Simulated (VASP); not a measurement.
# Ta in VASP: single point with PBE

Aim: the single point of Ta with PBE.

Everything below comes from runs of VASP 6.6.1. Logs are shortened: lines on timing, memory, paths and dates and some standing lists are left out, and cuts for length are marked.

## Step 1: The cell of the first run

The cell holds a slab with vacuum, 4 atoms: a = 2.874 Å, b = 2.874 Å, c = 28.324 Å, α = 90.00°, β = 90.00°, γ = 109.47°.

## Step 2: Single point, PBE

File INCAR:

```
ALGO = Normal ; DIPOL = 0.5 0.5 0.332
EDIFF = 1E-6 ; ENCUT = 400
GGA = PE ; GGA_COMPAT = False
IDIPOL = 3 ; ISIF = 2
ISMEAR = 1 ; LASPH = True
LCHARG = False ; LDIPOL = True
LREAL = False ; LWAVE = False
NBANDS = 30 ; NELM = 120
NELMDL = -8 ; PREC = Accurate
SIGMA = 0.1
```

File KPOINTS:

```
k-points
0
Gamma
  12 12 1
```

File POSCAR:

```
Ta
1.0
    2.8742890860      0.0000000043      0.0000000000
   -0.9580963242      2.7099057518      0.0000000000
    0.0000000000      0.0000000000     28.3243460354
Ta
4
Direct
    0.0000000000      0.0000000000      0.2118318987
    0.5001652947      0.4998347053      0.2910529610
    0.0006898281     -0.0006898281      0.3734142595
    0.5007864371      0.4992135629      0.4526387194
```

Potentials or basis: VASP PAW PBE potentials, release 64 (Ta_pv).

On the command line:

```sh
$ cat potpaw_PBE.64/Ta_pv/POTCAR > POTCAR
$ mpirun -np 1 vasp_std > vasp.out
```

OUTCAR:

```text
EDIFF = 1E-6
   ENCUT = 400
   GGA = PE
   ISIF = 2
   ISMEAR = 1
   LASPH = True
   LREAL = False
   NELM = 120
   NELMDL = -8
   PREC = Accurate

 ion  position               nearest neighbor table
   1  0.000  0.000  0.212-   2 2.79   2 2.79   2 3.25   2 3.25
   2  0.500  0.500  0.291-   1 2.79   1 2.79   3 2.86   3 2.86   1 3.25   1 3.25   3 3.31   3 3.31

   3  0.001  0.999  0.373-   4 2.79   4 2.79   2 2.86   2 2.86   4 3.25   4 3.25   2 3.31   2 3.31

   4  0.501  0.499  0.453-   3 2.79   3 2.79   3 3.25   3 3.25

  LATTYP: Found a base centered orthorhombic cell.
 ALAT       =     3.3189431913
 B/A-ratio  =     1.4142135392
 C/A-ratio  =     8.5341460828

  Lattice vectors:

 A1 = (   2.8742890860,   0.0000000043,   0.0000000000)
 A2 = (  -0.9580963242,   2.7099057518,   0.0000000000)
 A3 = (   0.0000000000,   0.0000000000,  28.3243460354)

Analysis of symmetry for initial positions (statically):
=====================================================================
 Subroutine PRICEL returns:
 Original cell was already a primitive cell.

 Routine SETGRP: Setting up the symmetry group for a
 base centered orthorhombic supercell.

 Subroutine GETGRP returns: Found  2 space group operations
 (whereof  2 operations were pure point group operations)
 out of a pool of  8 trial point group operations.

The static configuration has the point symmetry C_1h.

Analysis of symmetry for dynamics (positions and initial velocities):
=====================================================================
 Subroutine PRICEL returns:
 Original cell was already a primitive cell.

 Routine SETGRP: Setting up the symmetry group for a
 base centered orthorhombic supercell.

 Subroutine GETGRP returns: Found  2 space group operations
 (whereof  2 operations were pure point group operations)
 out of a pool of  8 trial point group operations.

The dynamic configuration has the point symmetry C_1h.

 Subroutine INISYM returns: Found  2 space group operations
 (whereof  2 operations are pure point group operations),
 and found     1 'primitive' translations

----------------------------------------------------------------------------------------

                                     Primitive cell
[... 97 lines left out ...]
   EDIFFG = 0.1E-04   stopping-criterion for IOM
   NSW    =      0    number of steps for IOM
   IBRION =     -1    ionic relax: 0-MD 1-quasi-New 2-CG
   NFREE  =      0    steps in history (QN), initial steepest desc. (CG)
   ISIF   =      2    stress and relaxation
   ISYM   =      2    0-nonsym 1-usesym 2-fastsym
   POTIM  = 0.5000    time-step for ionic-motion
   TEBEG  =    0.0;   TEEND  =   0.0 temperature during run
   PSTRESS=    0.0 pullay stress
   NELECT =      44.0000    total number of electrons
   NUPDOWN=      -1.0000    fix difference up-down
   EMIN   =  10.00;   EMAX   =-10.00  energy-range for DOS
   EFERMI =   0.00;   METHOD = LEGACY
   ISMEAR =     1;   SIGMA  =   0.10  broadening in eV -4-tet -1-fermi 0-gaus
   EFERMI_NEDOS =   21; number of points for ismear=-14 and -15
   IALGO  =     38    algorithm
   IMIX   =      4    mixing-type and parameters
     AMIX     =   0.40;   BMIX     =  1.00
     AMIX_MAG =   1.60;   BMIX_MAG =  1.00
  volume/ion in A,a.u.               =      55.15       372.20
  Fermi-wavevector in a.u.,A,eV,Ry     =   0.956484  1.807492 12.447439  0.914861
  Thomas-Fermi vector in A             =   2.085416
   LORBIT       =      0    0 simple, 1 ext, 2 COOP (PROOUT), +10 PAW based schemes
   GGA     = PE    functional components
   LHFCALC =     F    Hartree Fock is set to
   AEXX    =    0.0000 exact exchange contribution
   IVDW    =     0    specifies the selected vdW correction
   LEPSILON=     F    determine dielectric tensor
   LRPA    =     F    only Hartree local field effects (RPA)
 non-spin polarized calculation
 Methfessel and Paxton  Order N= 1 SIGMA  =   0.10
  energy-cutoff  :      400.00
  volume of cell :      220.62
 maximum number of plane-waves:      4047
   NGX =  9   NGY =  9   NGZ = 93

 dipolmoment           0.000000      0.000000     -0.002726 electrons x Angstroem

 number of electron      44.0000014 magnetization

 dipolmoment           0.000000      0.000000      0.000005 electrons x Angstroem

 Free energy of the ion-electron system (eV)
  ---------------------------------------------------
  ext. energy  EPLUGINS =         0.00000000
  ---------------------------------------------------
  free energy    TOTEN  =       -44.95640852 eV

  energy without entropy =      -44.95561017  energy(sigma->0) =      -44.95614240

 E-fermi :  -1.2853     XC(G=0):  -4.8879

 val. band max:       -1.2888280503   @ k =  -0.3333   0.2500   0.0000
 cond. band min:      -1.2816228829   @ k =   0.4167   0.2500   0.0000
 fundamental gap:      0.0072051674
 Fermi energy:        -1.2852707955

 k-point     1 :       0.0000    0.0000    0.0000
  band No.  band energies     occupation
      1     -35.6943      2.00000
      2     -35.5624      2.00000
      3     -35.0092      2.00000
      4     -35.0058      2.00000
      5     -34.9898      2.00000
      6     -34.7678      2.00000
[... 781 lines left out ...]
     29       2.4521      0.00000
     30       2.8840      0.00000

 [... further k-points ...]

------------------------ aborting loop because EDIFF is reached ----------------------------------------

 vacuum level on the upper side and lower side of the slab       (xc-potential included)        -0.008        -0.008

  FORCE on cell =-STRESS in cart. coord.  units (eV):
  Direction    XX          YY          ZZ          XY          YZ          ZX
  --------------------------------------------------------------------------------------
  -------------------------------------------------------------------------------------
  Total       -2.1986556     -1.9616135      0.0247065      0.3352281      0.0061317     -0.0086715
  in kB      -15.9669974    -14.2455592      0.1794230      2.4344813      0.0445295     -0.0629739
  external PRESSURE =     -10.0110446 kB  Pullay stress =       0.0000000 kB

 VOLUME and BASIS-vectors are now :
 -----------------------------------------------------------------------------
  energy-cutoff  :      400.00
  volume of cell :      220.62
      direct lattice vectors                 reciprocal lattice vectors
     2.874289086  0.000000004  0.000000000     0.347912117  0.123005503  0.000000000
    -0.958096324  2.709905752  0.000000000    -0.000000001  0.369016523  0.000000000
     0.000000000  0.000000000 28.324346035     0.000000000  0.000000000  0.035305316

 POSITION                                       TOTAL-FORCE (eV/Angst)
 -----------------------------------------------------------------------------------
      0.00000      0.00000      6.00000         0.001018     -0.000720     -0.010990
      0.95873      1.35450      8.24388         0.001420     -0.001004      0.002613
     -0.95545      2.70804     10.57671        -0.001983      0.001402     -0.002065
      0.96111      1.35282     12.82070        -0.000456      0.000322      0.010442
 -----------------------------------------------------------------------------------
    total drift:                               -0.000166      0.000117      0.000021

  FREE ENERGIE OF THE ION-ELECTRON SYSTEM (eV)
  ---------------------------------------------------
  free  energy   TOTEN  =       -44.9564085164 eV

  energy  without entropy=      -44.9556101738  energy(sigma->0) =      -44.95614240

 vacuum level on the upper side and lower side of the slab         3.505         3.507
```

OSZICAR:

```text
N       E                     dE             d eps       ncg     rms          rms(c)
DAV:   1     0.275460876815E+03    0.27546E+03   -0.22767E+04  3380   0.103E+03
DAV:   2    -0.360614447614E+02   -0.31152E+03   -0.30525E+03  3194   0.301E+02
DAV:   3    -0.482662200254E+02   -0.12205E+02   -0.11736E+02  3182   0.538E+01
[... 22 lines left out ...]
DAV:  26    -0.449563839228E+02   -0.16607E-04   -0.85089E-07  1990   0.524E-03    0.151E-03
DAV:  27    -0.449563984365E+02   -0.14514E-04   -0.46973E-07  1960   0.261E-03    0.112E-03
DAV:  28    -0.449564056043E+02   -0.71678E-05   -0.23598E-07  1852   0.215E-03    0.414E-04
DAV:  29    -0.449564078839E+02   -0.22796E-05   -0.79403E-08  1718   0.112E-03    0.353E-04
DAV:  30    -0.449564085164E+02   -0.63249E-06   -0.27036E-08  1614   0.661E-04
   1 F= -.44956409E+02 E0= -.44956142E+02  d E =-.798343E-03
```

stdout:

```text
POSCAR found type information on POSCAR Ta
 POSCAR found :  1 types and       4 ions
 scaLAPACK will be used
 LDA part: xc-table for (Slater+PW92), standard interpolation
 POSCAR, INCAR and KPOINTS ok, starting setup
 FFT: planning ... GRIDC
 FFT: planning ... GRID_SOFT
 FFT: planning ... GRID
 WAVECAR not read
 entering main loop
```

Wall time 9.1 min (1 thread of Intel Xeon (Emerald Rapids), shared host); peak memory 0.34 GiB.

What came out:

| Property | Result |
| --- | --- |
| Free energy | -44.9564 eV |
| Largest force | 0.011 eV/Å |
| Band gap on the k mesh | zero (bands 22 and 23 overlap by 2.00 eV) |

Forces on the atoms (eV/Å):
```
Ta   0.001 -0.001 -0.011
Ta   0.001 -0.001  0.003
Ta  -0.002  0.001 -0.002
Ta   0.000  0.000  0.010
```

Caveat: spin-orbit coupling is left out, which moves the levels of the heavy elements.
